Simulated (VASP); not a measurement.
# Cu (Fm-3m) in VASP: single point with PBEsol

Aim: the single point of Cu with PBEsol.

All numbers are computed with VASP 6.6.1; they aren't measurements. Logs are shortened: lines on timing, memory, paths and dates and some standing lists are left out, and cuts for length are marked.

## 1. The cell of the first run

The structure is cubic, space group Fm-3m (No. 225). The conventional cell has a = 3.563 Å, b = 3.563 Å, c = 3.563 Å, α = 90.00°, β = 90.00°, γ = 90.00°. Cu (site symmetry m-3m) has 12 Cu at 2.52 Å within 3.3 Å.

## 2. Single point, PBEsol

INCAR

```
SYSTEM = Cu
  PREC = Accurate
  ENCUT = 600
  EDIFF = 1E-6
  ISMEAR = 0
  SIGMA = 0.1
  LREAL = .FALSE.
  LASPH = .TRUE.
  NELM = 120
  ALGO = Normal
  ISIF = 2
  LWAVE = .FALSE.
  LCHARG = .TRUE.
  GGA = PS
  LELF = .TRUE.
  LVHAR = .TRUE.
  NBANDS = 12
  GGA_COMPAT = .FALSE.
```

KPOINTS

```
regular mesh
0
G
  20 20 20
  0 0 0
```

POSCAR

```
Cu
1.0
    0.0000000000      1.7816422171      1.7816422171
    1.7816422171      0.0000000000      1.7816422171
    1.7816422171      1.7816422171      0.0000000000
Cu
1
Direct
    0.0000000000      0.0000000000      0.0000000000
```

Potentials or basis: VASP PAW PBE potentials, release 64 (Cu).

Started as:

```
> cat potpaw_PBE.64/Cu/POTCAR > POTCAR
> mpirun -np 1 vasp_std > vasp.out
```

OUTCAR:

```text
SYSTEM = Cu
   PREC = Accurate
   ENCUT = 600
   EDIFF = 1E-6
   ISMEAR = 0
   LREAL = .FALSE.
   LASPH = .TRUE.
   NELM = 120
   ISIF = 2
   GGA = PS

 ion  position               nearest neighbor table
   1  0.000  0.000  0.000-

  LATTYP: Found a face centered cubic cell.
 ALAT       =     3.5632844342

  Lattice vectors:

 A1 = (   0.0000000000,   1.7816422171,   1.7816422171)
 A2 = (   1.7816422171,   0.0000000000,   1.7816422171)
 A3 = (   1.7816422171,   1.7816422171,   0.0000000000)

Analysis of symmetry for initial positions (statically):
=====================================================================
 Subroutine PRICEL returns:
 Original cell was already a primitive cell.

 Routine SETGRP: Setting up the symmetry group for a
 face centered cubic supercell.

 Subroutine GETGRP returns: Found 48 space group operations
 (whereof 48 operations were pure point group operations)
 out of a pool of 48 trial point group operations.

The static configuration has the point symmetry O_h .

Analysis of symmetry for dynamics (positions and initial velocities):
=====================================================================
 Subroutine PRICEL returns:
 Original cell was already a primitive cell.

 Routine SETGRP: Setting up the symmetry group for a
 face centered cubic supercell.

 Subroutine GETGRP returns: Found 48 space group operations
 (whereof 48 operations were pure point group operations)
 out of a pool of 48 trial point group operations.

The dynamic configuration has the point symmetry O_h .

 Subroutine INISYM returns: Found 48 space group operations
 (whereof 48 operations are pure point group operations),
 and found     1 'primitive' translations

----------------------------------------------------------------------------------------

                                     Primitive cell

  volume of cell :      11.3108

  direct lattice vectors                    reciprocal lattice vectors
     0.000000000  1.781642217  1.781642217    -0.280639960  0.280639960  0.280639960
     1.781642217  0.000000000  1.781642217     0.280639960 -0.280639960  0.280639960
     1.781642217  1.781642217  0.000000000     0.280639960  0.280639960 -0.280639960

  length of vectors
     2.519622587  2.519622587  2.519622587     0.486082669  0.486082669  0.486082669

  position of ions in fractional coordinates (direct lattice)
     0.000000000  0.000000000  0.000000000

  ion indices of the primitive-cell ions
   primitive index   ion index
                 1           1

----------------------------------------------------------------------------------------

 KPOINTS: regular mesh

Automatic generation of k-mesh.
 Grid dimensions read from file:
 generate k-points for:   20   20   20

 Generating k-lattice:

  Cartesian coordinates                     Fractional coordinates (reciprocal lattice)
    -0.014031998  0.014031998  0.014031998     0.050000000  0.000000000  0.000000000
     0.014031998 -0.014031998  0.014031998     0.000000000  0.050000000  0.000000000
     0.014031998  0.014031998 -0.014031998     0.000000000  0.000000000  0.050000000

  Length of vectors
     0.024304133  0.024304133  0.024304133

  Shift w.r.t. Gamma in fractional coordinates (k-lattice)
     0.000000000  0.000000000  0.000000000

 Subroutine IBZKPT returns following result:
 ===========================================

 Found    256 irreducible k-points:

 Following reciprocal coordinates:
            Coordinates               Weight
  0.000000  0.000000  0.000000      1.000000
  0.050000  0.000000  0.000000      8.000000
  0.100000  0.000000  0.000000      8.000000
  0.150000  0.000000  0.000000      8.000000
  0.200000  0.000000  0.000000      8.000000
  0.250000  0.000000  0.000000      8.000000
[... 16 lines left out ...]
 -0.400000  0.050000  0.000000     24.000000
 -0.350000  0.050000  0.000000     24.000000
 [... further k-points ...]
   k-points           NKPTS =    256   k-points in BZ     NKDIM =    256   number of bands    NBANDS=     12
   number of dos      NEDOS =    301   number of ions     NIONS =      1
   total plane-waves  NPLWV =   8000
   dimension x,y,z NGX =    20 NGY =   20 NGZ =   20
   dimension x,y,z NGXF=    40 NGYF=   40 NGZF=   40
   ions per type =               1
   NGX,Y,Z   is equivalent  to a cutoff of  13.20, 13.20, 13.20 a.u.
   NGXF,Y,Z  is equivalent  to a cutoff of  26.39, 26.39, 26.39 a.u.
 SYSTEM =  Cu
   PREC   = accura    normal or accurate (medium, high low for compatibility)
   ISTART =      0    job   : 0-new  1-cont  2-samecut
   ICHARG =      2    charge: 1-file 2-atom 10-const
   ISPIN  =      1    spin polarized calculation?
   LNONCOLLINEAR =      F non collinear calculations
   LSORBIT =      F    spin-orbit coupling
   LASPH  =      T    aspherical Exc in radial PAW
   ENCUT  =  600.0 eV  44.10 Ry    6.64 a.u.   5.03  5.03  5.03*2*pi/ulx,y,z
   NELM   =    120;   NELMIN=  2; NELMDL= -5     # of ELM steps
   EDIFF  = 0.1E-05   stopping-criterion for ELM
   LREAL  =      F    real-space projection
   EDIFFG = 0.1E-04   stopping-criterion for IOM
   NSW    =      0    number of steps for IOM
   IBRION =     -1    ionic relax: 0-MD 1-quasi-New 2-CG
   NFREE  =      0    steps in history (QN), initial steepest desc. (CG)
   ISIF   =      2    stress and relaxation
   ISYM   =      2    0-nonsym 1-usesym 2-fastsym
   POTIM  = 0.5000    time-step for ionic-motion
   TEBEG  =    0.0;   TEEND  =   0.0 temperature during run
   PSTRESS=    0.0 pullay stress
   NELECT =      11.0000    total number of electrons
   NUPDOWN=      -1.0000    fix difference up-down
   EMIN   =  10.00;   EMAX   =-10.00  energy-range for DOS
   EFERMI =   0.00;   METHOD = LEGACY
   ISMEAR =     0;   SIGMA  =   0.10  broadening in eV -4-tet -1-fermi 0-gaus
   EFERMI_NEDOS =   21; number of points for ismear=-14 and -15
   IALGO  =     38    algorithm
   IMIX   =      4    mixing-type and parameters
     AMIX     =   0.40;   BMIX     =  1.00
     AMIX_MAG =   1.60;   BMIX_MAG =  1.00
  volume/ion in A,a.u.               =      11.31        76.33
  Fermi-wavevector in a.u.,A,eV,Ry     =   1.621967  3.065072 35.793874  2.630776
  Thomas-Fermi vector in A             =   2.715657
   LORBIT       =      0    0 simple, 1 ext, 2 COOP (PROOUT), +10 PAW based schemes
   GGA     = PS    functional components
   LHFCALC =     F    Hartree Fock is set to
   AEXX    =    0.0000 exact exchange contribution
   IVDW    =     0    specifies the selected vdW correction
   LEPSILON=     F    determine dielectric tensor
   LRPA    =     F    only Hartree local field effects (RPA)
 non-spin polarized calculation
 Gauss-broadening in eV      SIGMA  =   0.10
  energy-cutoff  :      600.00
  volume of cell :       11.31
 maximum number of plane-waves:       388
   NGX =  9   NGY =  9   NGZ =  9

 number of electron      11.0000013 magnetization

 Free energy of the ion-electron system (eV)
  ---------------------------------------------------
  ext. energy  EPLUGINS =         0.00000000
  ---------------------------------------------------
  free energy    TOTEN  =        -4.31001782 eV

  energy without entropy =       -4.30872847  energy(sigma->0) =       -4.30937315

 E-fermi :   7.9117     XC(G=0): -13.1620

 val. band max:        7.8580721981   @ k =   0.4500   0.3000   0.0000
 cond. band min:       7.9164184429   @ k =   0.5000   0.2500   0.1000
 fundamental gap:      0.0583462449
 Fermi energy:         7.9116759654

 k-point     1 :       0.0000    0.0000    0.0000
  band No.  band energies     occupation
      1      -1.7776      2.00000
      2       4.7850      2.00000
      3       4.7850      2.00000
      4       4.7850      2.00000
      5       5.6749      2.00000
      6       5.6749      2.00000
      7      30.8742      0.00000
      8      33.8272      0.00000
      9      33.8272      0.00000
     10      33.8272      0.00000
     11      36.3461      0.00000
     12      36.3461      0.00000

 k-point     2 :       0.0500    0.0000    0.0000
  band No.  band energies     occupation
      1      -1.6835      2.00000
      2       4.7639      2.00000
      3       4.8037      2.00000
      4       4.8037      2.00000
      5       5.6672      2.00000
      6       5.6672      2.00000
      7      30.4187      0.00000
      8      32.5272      0.00000
      9      33.5171      0.00000
     10      33.5171      0.00000
     11      36.7854      0.00000
     12      36.7854      0.00000

 k-point     3 :       0.1000    0.0000    0.0000
  band No.  band energies     occupation
      1      -1.4039      2.00000
      2       4.7051      2.00000
      3       4.8538      2.00000
      4       4.8538      2.00000
      5       5.6500      2.00000
      6       5.6500      2.00000
      7      28.4722      0.00000
      8      31.7448      0.00000
      9      32.9175      0.00000
     10      32.9175      0.00000
     11      37.7349      0.00000
     12      37.7350      0.00000

 k-point     4 :       0.1500    0.0000    0.0000
  band No.  band energies     occupation
      1      -0.9474      2.00000
      2       4.6233      2.00000
      3       4.9157      2.00000
      4       4.9157      2.00000
      5       5.6416      2.00000
      6       5.6416      2.00000
      7      25.8841      0.00000
      8      31.4743      0.00000
      9      32.3191      0.00000
     10      32.3191      0.00000
     11      38.1848      0.00000
     12      38.6214      0.00000

 k-point     5 :       0.2000    0.0000    0.0000
  band No.  band energies     occupation
      1      -0.3321      2.00000
      2       4.5434      2.00000
      3       4.9571      2.00000
      4       4.9571      2.00000
      5       5.6717      2.00000
      6       5.6717      2.00000
      7      23.2633      0.00000
      8      31.1827      0.00000
      9      31.8023      0.00000
     10      31.8023      0.00000
     11      38.1946      0.00000
     12      38.2767      0.00000
[... 228 lines left out ...]
      1       2.6515      2.00000
      2       4.7172      2.00000
      3       4.7842      2.00000
      4       5.8736      2.00000
      5       6.2831      2.00000
      6       7.2055      2.00000
      7      12.0084      0.00000
      8      28.6521      0.00000
      9      29.8471      0.00000
     10      30.0286      0.00000
     11      34.4972      0.00000
     12      34.6919      0.00000

 k-point    22 :      -0.4500    0.0500    0.0000
  band No.  band energies     occupation
      1       2.6343      2.00000
      2       4.7258      2.00000
      3       4.7848      2.00000
      4       5.8496      2.00000
      5       6.2434      2.00000
      6       7.0920      2.00000
      7      12.2417      0.00000
      8      28.4077      0.00000
      9      29.9895      0.00000
     10      30.3592      0.00000
     11      34.1090      0.00000
     12      34.9549      0.00000

 k-point    23 :      -0.4000    0.0500    0.0000
  band No.  band energies     occupation
      1       2.4908      2.00000
      2       4.7603      2.00000
      3       4.8106      2.00000
      4       5.5098      2.00000
      5       6.1476      2.00000
      6       6.6071      2.00000
      7      13.5828      0.00000
      8      28.2433      0.00000
      9      30.1940      0.00000
     10      31.0272      0.00000
     11      33.9217      0.00000
     12      35.3436      0.00000

 k-point    24 :      -0.3500    0.0500    0.0000
  band No.  band energies     occupation
      1       2.1341      2.00000
      2       4.8145      2.00000
      3       4.8578      2.00000
      4       4.9628      2.00000
      5       6.0090      2.00000
      6       6.3041      2.00000
      7      15.4604      0.00000
      8      28.2001      0.00000
      9      30.5836      0.00000
     10      31.7787      0.00000
     11      33.9954      0.00000
     12      35.8096      0.00000

 [... further k-points ...]
[... 5 lines left out ...]
  --------------------------------------------------------------------------------------
  -------------------------------------------------------------------------------------
  Total        0.0599415      0.0599415      0.0599415     -0.0000000      0.0000000      0.0000000
  in kB        8.4907652      8.4907652      8.4907652     -0.0000000      0.0000000      0.0000000
  external PRESSURE =       8.4907652 kB  Pullay stress =       0.0000000 kB

 VOLUME and BASIS-vectors are now :
 -----------------------------------------------------------------------------
  energy-cutoff  :      600.00
  volume of cell :       11.31
      direct lattice vectors                 reciprocal lattice vectors
     0.000000000  1.781642217  1.781642217    -0.280639960  0.280639960  0.280639960
     1.781642217  0.000000000  1.781642217     0.280639960 -0.280639960  0.280639960
     1.781642217  1.781642217  0.000000000     0.280639960  0.280639960 -0.280639960

 POSITION                                       TOTAL-FORCE (eV/Angst)
 -----------------------------------------------------------------------------------
      0.00000      0.00000      0.00000        -0.000000     -0.000000      0.000000
 -----------------------------------------------------------------------------------
    total drift:                                0.000000      0.000000      0.000000

  FREE ENERGIE OF THE ION-ELECTRON SYSTEM (eV)
  ---------------------------------------------------
  free  energy   TOTEN  =        -4.3100178191 eV

  energy  without entropy=       -4.3087284749  energy(sigma->0) =       -4.30937315
```

Wall time 41 s (1 thread of Intel Xeon (Emerald Rapids), shared host); peak memory 0.15 GiB.

Results:

```
Free energy            : -4.3100 eV
Pressure               : 0.8 GPa
Band gap on the k mesh : zero (an odd number of electrons rules out a gap without spin polarisation)
```

Caveat: the PAW data sets were made with another functional, which shifts forces and pressure a little.

The gap in the log of VASP goes by the Fermi energy; the results here count the filled bands.